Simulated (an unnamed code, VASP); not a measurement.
**One calculation of Ni, two programs**

```
Ni
1.0
     0.00000    1.71246    1.71246
     1.71246    0.00000    1.71246
     1.71246    1.71246    0.00000
Ni
1
Direct
  0.00000 0.00000 0.00000
```

Alike in both runs: task single point; functional LDA; k mesh 16 × 16 × 16; occupations fermi-dirac, width 0.05 eV; non-collinear spin, spin-orbit coupling.

|  | VASP | unnamed code |
| --- | --- | --- |
| version | VASP 6.6.1 | unnamed code |
| potentials or method | VASP PAW LDA potentials, release 64 (Ni), cutoff 520 eV | plane waves (420 eV) with PAW, fully relativistic with spin-orbit coupling |
| valence electrons in the cell | 10 | 18 |

```csv
,VASP,unnamed code,unnamed code less VASP
net moment per atom (μB),0.57,0.57,+0.006
```

LDA's correlation is that of Perdew and Zunger in VASP and of Perdew and Wang (1992) in the unnamed code. VASP's potentials hold 10 valence electrons a cell and the unnamed code's 18, so a difference there can come from the potentials and not from the codes.
